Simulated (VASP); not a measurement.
# Ir in VASP: further runs

The runs below take Ir through single point, with PBEsol.

Program: VASP 6.6.1. These are calculated values, not measurements. Logs are shortened: lines on timing, memory, paths and dates and some standing lists are left out, and cuts for length are marked.

### Step 1. The cell of the first run

The cell holds a slab with vacuum, 5 atoms: a = 2.708 Å, b = 2.708 Å, c = 24.846 Å, α = 90.00°, β = 90.00°, γ = 60.00°.

### Step 2. Single point, PBEsol

File INCAR:

```
PREC = Accurate ; ENCUT = 400
EDIFF = 1E-6 ; ISMEAR = 1
SIGMA = 0.1 ; LREAL = False
LASPH = True ; NELM = 120
ALGO = Normal ; ISIF = 2
LWAVE = False ; LCHARG = False
LDIPOL = True ; IDIPOL = 3
DIPOL = 0.5 0.5 0.500 ; GGA = PS
NBANDS = 30 ; GGA_COMPAT = False
NELMDL = -8
```

File KPOINTS:

```
Automatic mesh
0
Gamma
  14 14 1
```

File POSCAR:

```
Ir
1.0
    2.7083826070      0.0000000000      0.0000000000
    1.3541913040      2.3455281410      0.0000000000
    0.0000000000      0.0000000000     24.8455405540
Ir
5
Direct
    0.6666666667      0.6666666667      0.3219893720
    0.0000000000      0.0000000000      0.4109946860
    0.3333333333      0.3333333333      0.5000000000
    0.6666666667      0.6666666667      0.5890053140
    0.0000000000      0.0000000000      0.6780106280
```

Potentials or basis: VASP PAW PBE potentials, release 64 (Ir).

On the command line:

```
$ cat potpaw_PBE.64/Ir/POTCAR > POTCAR
$ mpirun -np 1 vasp_std > vasp.out
```

OUTCAR:

```text
PREC = Accurate
   ENCUT = 400
   EDIFF = 1E-6
   ISMEAR = 1
   LREAL = False
   LASPH = True
   NELM = 120
   ISIF = 2
   GGA = PS
   NELMDL = -8

 ion  position               nearest neighbor table
   1  0.667  0.667  0.322-   2 2.71   2 2.71   2 2.71
   2  0.000  0.000  0.411-   3 2.71   1 2.71   3 2.71   1 2.71   3 2.71   1 2.71
   3  0.333  0.333  0.500-   4 2.71   4 2.71   2 2.71   2 2.71   2 2.71   4 2.71
   4  0.667  0.667  0.589-   3 2.71   3 2.71   5 2.71   5 2.71   5 2.71   3 2.71
   5  0.000  0.000  0.678-   4 2.71   4 2.71   4 2.71

  LATTYP: Found a hexagonal cell.
 ALAT       =     2.7083826074
 C/A-ratio  =     9.1735711513

  Lattice vectors:

 A1 = (  -1.3541913040,  -2.3455281410,   0.0000000000)
 A2 = (   2.7083826070,   0.0000000000,   0.0000000000)
 A3 = (   0.0000000000,   0.0000000000,  24.8455405540)

Analysis of symmetry for initial positions (statically):
=====================================================================
 Subroutine PRICEL returns:
 Original cell was already a primitive cell.

 Routine SETGRP: Setting up the symmetry group for a
 hexagonal supercell.

 Subroutine GETGRP returns: Found 12 space group operations
 (whereof  6 operations were pure point group operations)
 out of a pool of 24 trial point group operations.

The static configuration has the point symmetry C_3v.
 The point group associated with its full space group is D_3d.

Analysis of symmetry for dynamics (positions and initial velocities):
=====================================================================
 Subroutine PRICEL returns:
 Original cell was already a primitive cell.

 Routine SETGRP: Setting up the symmetry group for a
 hexagonal supercell.

 Subroutine GETGRP returns: Found 12 space group operations
 (whereof  6 operations were pure point group operations)
 out of a pool of 24 trial point group operations.

The dynamic configuration has the point symmetry C_3v.
 The point group associated with its full space group is D_3d.

 Subroutine INISYM returns: Found 12 space group operations
 (whereof  6 operations are pure point group operations),
 and found     1 'primitive' translations

----------------------------------------------------------------------------------------

                                     Primitive cell

  volume of cell :     157.8335

  direct lattice vectors                    reciprocal lattice vectors
     2.708382607  0.000000000  0.000000000     0.369224052 -0.213171606  0.000000000
     1.354191304  2.345528141  0.000000000     0.000000000  0.426343211  0.000000000
     0.000000000  0.000000000 24.845540554     0.000000000  0.000000000  0.040248672

  length of vectors
     2.708382607  2.708382607 24.845540554     0.426343211  0.426343211  0.040248672

  position of ions in fractional coordinates (direct lattice)
     0.666666667  0.666666667  0.321989372
     0.000000000  0.000000000  0.410994686
     0.333333333  0.333333333  0.500000000
     0.666666667  0.666666667  0.589005314
     0.000000000  0.000000000  0.678010628

  ion indices of the primitive-cell ions
   primitive index   ion index
                 1           1
                 2           2
                 3           3
                 4           4
                 5           5

----------------------------------------------------------------------------------------

 KPOINTS: Automatic mesh

Automatic generation of k-mesh.
 Grid dimensions read from file:
 generate k-points for:   14   14    1

 Generating k-lattice:

  Cartesian coordinates                     Fractional coordinates (reciprocal lattice)
     0.026373147 -0.015226543  0.000000000     0.071428571  0.000000000  0.000000000
     0.000000000  0.030453087  0.000000000     0.000000000  0.071428571  0.000000000
     0.000000000  0.000000000  0.040248672     0.000000000  0.000000000  1.000000000

  Length of vectors
     0.030453087  0.030453087  0.040248672

  Shift w.r.t. Gamma in fractional coordinates (k-lattice)
     0.000000000  0.000000000  0.000000000

 Subroutine IBZKPT returns following result:
 ===========================================

 Found     24 irreducible k-points:

 Following reciprocal coordinates:
            Coordinates               Weight
  0.000000  0.000000  0.000000      1.000000
  0.071429  0.000000  0.000000      6.000000
  0.142857  0.000000  0.000000      6.000000
  0.214286  0.000000  0.000000      6.000000
  0.285714  0.000000  0.000000      6.000000
  0.357143  0.000000  0.000000      6.000000
[... 16 lines left out ...]
 -0.428571  0.285714  0.000000      6.000000
 -0.357143  0.285714  0.000000      6.000000
   k-points           NKPTS =     24   k-points in BZ     NKDIM =     24   number of bands    NBANDS=     30
   number of dos      NEDOS =    301   number of ions     NIONS =      5
   total plane-waves  NPLWV =  52488
   dimension x,y,z NGX =    18 NGY =   18 NGZ =  162
   dimension x,y,z NGXF=    36 NGYF=   36 NGZF=  324
   ions per type =               5
   NGX,Y,Z   is equivalent  to a cutoff of  11.05, 11.05, 10.84 a.u.
   NGXF,Y,Z  is equivalent  to a cutoff of  22.10, 22.10, 21.68 a.u.
 SYSTEM =  unknown system
   PREC   = accura    normal or accurate (medium, high low for compatibility)
   ISTART =      0    job   : 0-new  1-cont  2-samecut
   ICHARG =      2    charge: 1-file 2-atom 10-const
   ISPIN  =      1    spin polarized calculation?
   LNONCOLLINEAR =      F non collinear calculations
   LSORBIT =      F    spin-orbit coupling
   LASPH  =      T    aspherical Exc in radial PAW
   ENCUT  =  400.0 eV  29.40 Ry    5.42 a.u.   4.42  4.42 40.52*2*pi/ulx,y,z
   NELM   =    120;   NELMIN=  2; NELMDL= -8     # of ELM steps
   EDIFF  = 0.1E-05   stopping-criterion for ELM
   LREAL  =      F    real-space projection
   EDIFFG = 0.1E-04   stopping-criterion for IOM
   NSW    =      0    number of steps for IOM
   IBRION =     -1    ionic relax: 0-MD 1-quasi-New 2-CG
   NFREE  =      0    steps in history (QN), initial steepest desc. (CG)
   ISIF   =      2    stress and relaxation
   ISYM   =      2    0-nonsym 1-usesym 2-fastsym
   POTIM  = 0.5000    time-step for ionic-motion
   TEBEG  =    0.0;   TEEND  =   0.0 temperature during run
   PSTRESS=    0.0 pullay stress
   NELECT =      45.0000    total number of electrons
   NUPDOWN=      -1.0000    fix difference up-down
   EMIN   =  10.00;   EMAX   =-10.00  energy-range for DOS
   EFERMI =   0.00;   METHOD = LEGACY
   ISMEAR =     1;   SIGMA  =   0.10  broadening in eV -4-tet -1-fermi 0-gaus
   EFERMI_NEDOS =   21; number of points for ismear=-14 and -15
   IALGO  =     38    algorithm
   IMIX   =      4    mixing-type and parameters
     AMIX     =   0.40;   BMIX     =  1.00
     AMIX_MAG =   1.60;   BMIX_MAG =  1.00
  volume/ion in A,a.u.               =      31.57       213.02
  Fermi-wavevector in a.u.,A,eV,Ry     =   1.077488  2.036158 15.796111  1.160981
  Thomas-Fermi vector in A             =   2.213402
   LORBIT       =      0    0 simple, 1 ext, 2 COOP (PROOUT), +10 PAW based schemes
   GGA     = PS    functional components
   LHFCALC =     F    Hartree Fock is set to
   AEXX    =    0.0000 exact exchange contribution
   IVDW    =     0    specifies the selected vdW correction
   LEPSILON=     F    determine dielectric tensor
   LRPA    =     F    only Hartree local field effects (RPA)
 non-spin polarized calculation
 Methfessel and Paxton  Order N= 1 SIGMA  =   0.10
  energy-cutoff  :      400.00
  volume of cell :      157.83
 maximum number of plane-waves:      2955
 NGX is ok and might be reduce to    18

 dipolmoment           0.000000      0.000000     -0.000000 electrons x Angstroem

 number of electron      44.9999991 magnetization

 dipolmoment           0.000000      0.000000      0.000000 electrons x Angstroem

 Free energy of the ion-electron system (eV)
  ---------------------------------------------------
  ext. energy  EPLUGINS =         0.00000000
  ---------------------------------------------------
  free energy    TOTEN  =       -46.94477136 eV

  energy without entropy =      -46.94529570  energy(sigma->0) =      -46.94494614

 E-fermi :   1.3676     XC(G=0):  -7.0993

 val. band max:        1.3671011157   @ k =   0.5000   0.0000   0.0000
 cond. band min:       1.3695198666   @ k =   0.0714   0.0000   0.0000
 fundamental gap:      0.0024187509
 Fermi energy:         1.3675804888

 k-point     1 :       0.0000    0.0000    0.0000
  band No.  band energies     occupation
      1      -9.3790      2.00000
      2      -8.2732      2.00000
      3      -7.1093      2.00000
      4      -6.4592      2.00000
      5      -6.3743      2.00000
      6      -2.7527      2.00000
[... 22 lines left out ...]
     29       1.7924     -0.00000
     30       2.2713     -0.00000

 k-point     2 :       0.0714    0.0000    0.0000
  band No.  band energies     occupation
      1      -9.1793      2.00000
      2      -8.0790      2.00000
      3      -6.9106      2.00000
      4      -6.2648      2.00000
      5      -6.1722      2.00000
      6      -2.9382      2.00000
[... 22 lines left out ...]
     29       2.2873     -0.00000
     30       2.5052     -0.00000

 k-point     3 :       0.1429    0.0000    0.0000
  band No.  band energies     occupation
      1      -8.6121      2.00000
      2      -7.5413      2.00000
      3      -6.3739      2.00000
      4      -5.7427      2.00000
      5      -5.6237      2.00000
      6      -3.4557      2.00000
[... 682 lines left out ...]
     29       8.0277      0.00000
     30       8.1144      0.00000

 k-point    24 :      -0.3571    0.2857    0.0000
  band No.  band energies     occupation
      1      -5.0559      2.00000
      2      -4.8493      2.00000
      3      -4.5960      2.00000
      4      -4.2789      2.00000
      5      -4.2513      2.00000
      6      -3.9339      2.00000
[... 22 lines left out ...]
     29       7.6636      0.00000
     30       7.7051      0.00000

------------------------ aborting loop because EDIFF is reached ----------------------------------------

 vacuum level on the upper side and lower side of the slab       (xc-potential included)        -0.238        -0.238

  FORCE on cell =-STRESS in cart. coord.  units (eV):
  Direction    XX          YY          ZZ          XY          YZ          ZX
  --------------------------------------------------------------------------------------
  -------------------------------------------------------------------------------------
  Total       -4.6350958     -4.6350958     -2.3542435     -0.0000000      0.0000000     -0.0000000
  in kB      -47.0511438    -47.0511438    -23.8980712     -0.0000000      0.0000000     -0.0000000
  external PRESSURE =     -39.3334529 kB  Pullay stress =       0.0000000 kB

 VOLUME and BASIS-vectors are now :
 -----------------------------------------------------------------------------
  energy-cutoff  :      400.00
  volume of cell :      157.83
      direct lattice vectors                 reciprocal lattice vectors
     2.708382607  0.000000000  0.000000000     0.369224052 -0.213171606  0.000000000
     1.354191304  2.345528141  0.000000000     0.000000000  0.426343211  0.000000000
     0.000000000  0.000000000 24.845540554     0.000000000  0.000000000  0.040248672

 POSITION                                       TOTAL-FORCE (eV/Angst)
 -----------------------------------------------------------------------------------
      2.70838      1.56369      8.00000        -0.000000      0.000000      0.452774
      0.00000      0.00000     10.21139         0.000000      0.000000     -0.373731
      1.35419      0.78184     12.42277        -0.000000     -0.000000      0.000000
      2.70838      1.56369     14.63416         0.000000      0.000000      0.373731
      0.00000      0.00000     16.84554         0.000000     -0.000000     -0.452774
 -----------------------------------------------------------------------------------
    total drift:                               -0.000000     -0.000000     -0.000000

  FREE ENERGIE OF THE ION-ELECTRON SYSTEM (eV)
  ---------------------------------------------------
  free  energy   TOTEN  =       -46.9447713586 eV

  energy  without entropy=      -46.9452956989  energy(sigma->0) =      -46.94494614

 vacuum level on the upper side and lower side of the slab         6.870         6.870
```

It took 2.7 min on 1 thread of Intel Xeon 8481C, shared host; peak memory 0.24 GiB.

What came out:

| Item | Value |
| --- | --- |
| Free energy | -46.9448 eV |
| Largest force | 0.453 eV/Å |
| Band gap on the k mesh | zero (an odd number of electrons rules out a gap without spin polarisation) |

Forces on the atoms (eV/Å):
```
Ir   0.000  0.000  0.453
Ir   0.000  0.000 -0.374
Ir   0.000  0.000  0.000
Ir   0.000  0.000  0.374
Ir   0.000  0.000 -0.453
```

Caveat: the PAW data sets were made with another functional, which shifts forces and pressure a little; spin-orbit coupling is left out, which moves the levels of the heavy elements.

### Step 3. Single point, PBEsol

File INCAR:

```
ALGO     = Normal         # electronic algorithm
DIPOL    = 0.5 0.5 0.500
EDIFF    = 1E-6           # SCF threshold, eV
ENCUT    = 400            # plane-wave cutoff, eV
GGA      = PS             # functional
GGA_COMPAT= False        
IDIPOL   = 3            
ISIF     = 2              # what is computed and relaxed
ISMEAR   = 1              # smearing method
LASPH    = True           # aspherical terms in the spheres
LCHARG   = False          # write CHGCAR
LDIPOL   = True         
LREAL    = False          # projectors in reciprocal space
LWAVE    = False          # write WAVECAR
NBANDS   = 40             # bands
NELM     = 120            # most SCF steps
NELMDL   = -8           
PREC     = Accurate       # precision mode
SIGMA    = 0.1            # smearing width, eV
```

File KPOINTS:

```
k-points
0
Gamma
  9 9 1
```

File POSCAR:

```
Ir
1.0
    2.7083826070      0.0000000000      0.0000000000
    1.3541913040      2.3455281410      0.0000000000
    0.0000000000      0.0000000000     29.2683108310
Ir
7
Direct
    0.0000000000      0.0000000000      0.2733331639
    0.3333333333      0.3333333333      0.3488887759
    0.6666666667      0.6666666667      0.4244443880
    0.0000000000      0.0000000000      0.5000000000
    0.3333333333      0.3333333333      0.5755556120
    0.6666666667      0.6666666667      0.6511112241
    0.0000000000      0.0000000000      0.7266668361
```

Potentials or basis: VASP PAW PBE potentials, release 64 (Ir).

On the command line:

```
$ cat potpaw_PBE.64/Ir/POTCAR > POTCAR
$ mpirun -np 1 vasp_std > vasp.out
```

It took 6 min on 1 thread of Intel Xeon 8481C, shared host; peak memory 0.25 GiB.

It converged, with:

| Quantity | Value |
| --- | --- |
| Free energy | -66.5833 eV |
| Largest force | 0.480 eV/Å |
| Band gap on the k mesh | zero (an odd number of electrons rules out a gap without spin polarisation) |

Forces on the atoms (eV/Å):
```
Ir   0.000  0.000  0.480
Ir   0.000  0.000 -0.295
Ir   0.000  0.000 -0.250
Ir   0.000  0.000  0.000
Ir   0.000  0.000  0.250
Ir   0.000  0.000  0.295
Ir   0.000  0.000 -0.480
```

Levels at points of the mesh, in eV from the Fermi level:
```csv
k point,band 28,band 29,band 30,band 31,band 32,band 33,band 34,band 35
"(0.00, 0.00, 0.00)",-1.25,-1.25,-1.24,-1.24,-1.05,-1.05,-0.62,-0.62
```

Caveat: the PAW data sets were made with another functional, which shifts forces and pressure a little; spin-orbit coupling is left out, which moves the levels of the heavy elements.

### Step 4. Single point, PBEsol

File INCAR:

```
PREC     = Accurate       # precision mode
ENCUT    = 400            # plane-wave cutoff, eV
EDIFF    = 1E-6           # SCF threshold, eV
ISMEAR   = 1              # smearing method
SIGMA    = 0.1            # smearing width, eV
LREAL    = F              # projectors in reciprocal space
LASPH    = T              # aspherical terms in the spheres
NELM     = 120            # most SCF steps
ALGO     = Normal         # electronic algorithm
ISIF     = 2              # what is computed and relaxed
LWAVE    = F              # write WAVECAR
LCHARG   = F              # write CHGCAR
LDIPOL   = T            
IDIPOL   = 3            
DIPOL    = 0.5 0.5 0.500
GGA      = PS             # functional
NBANDS   = 40             # bands
GGA_COMPAT= F            
NELMDL   = -8
```

File KPOINTS:

```
Automatic mesh
0
Gamma
  14 14 1
```

File POSCAR:

```
Ir
1.0
    2.7083826070      0.0000000000      0.0000000000
    1.3541913040      2.3455281410      0.0000000000
    0.0000000000      0.0000000000     21.2683108310
Ir
7
Direct
    0.0000000000      0.0000000000      0.1880732340
    0.3333333333      0.3333333333      0.2920488227
    0.6666666667      0.6666666667      0.3960244113
    0.0000000000      0.0000000000      0.5000000000
    0.3333333333      0.3333333333      0.6039755887
    0.6666666667      0.6666666667      0.7079511773
    0.0000000000      0.0000000000      0.8119267660
```

On the command line:

```
$ cat potpaw_PBE.64/Ir/POTCAR > POTCAR
$ mpirun -np 1 vasp_std > vasp.out
```

Wall time 4 min (1 thread of Intel Xeon 8481C, shared host); peak memory 0.23 GiB.

The run converged. Its results:

```yaml
Free_energy: -66.6051 eV
Largest_force: 0.443 eV/Å
Band_gap_on_the_k_mesh: zero (an odd number of electrons rules out a gap without spin polarisation)
```

Forces on the atoms (eV/Å):
```
Ir   0.000  0.000  0.443
Ir   0.000  0.000 -0.314
Ir   0.000  0.000 -0.239
Ir   0.000  0.000  0.000
Ir   0.000  0.000  0.239
Ir   0.000  0.000  0.314
Ir   0.000  0.000 -0.443
```

Levels at points of the mesh, in eV from the Fermi level:
```
           k point  band 27  band 28  band 29  band 30  band 31  band 32  band 33  band 34
(0.00, 0.00, 0.00)    -2.03    -1.23    -1.23    -1.22    -1.22    -1.02    -1.02    -0.60
(0.50, 0.00, 0.00)     0.47     0.82     0.97     0.98     1.02     1.13     1.22     1.41
```

Caveat: the PAW data sets were made with another functional, which shifts forces and pressure a little; spin-orbit coupling is left out, which moves the levels of the heavy elements.

### Step 5. The runs side by side

```tsv
cell	k mesh	gap on the mesh (eV)	largest force (eV/Å)
a = 2.708, b = 2.708, c = 24.846 Å, angles 90.0, 90.0, 60.0°, 5 atoms, atomic positions A	14 × 14 × 1	none	0.45
a = 2.708, b = 2.708, c = 29.268 Å, angles 90.0, 90.0, 60.0°, 7 atoms, atomic positions B	9 × 9 × 1	none	0.48
a = 2.708, b = 2.708, c = 21.268 Å, angles 90.0, 90.0, 60.0°, 7 atoms, atomic positions B	14 × 14 × 1	none	0.44
```

Alike in all rows: task single point; level PBEsol; potentials or basis VASP PAW PBE potentials, release 64 (Ir); no spin polarisation; cutoff (eV) 400; smearing methfessel-paxton 0.1 eV.

Caveats: the PAW data sets were made with another functional, which shifts forces and pressure a little; spin-orbit coupling is left out, which moves the levels of the heavy elements.

Total energies depend on the potentials used, so only differences within one code and one set of settings carry meaning.
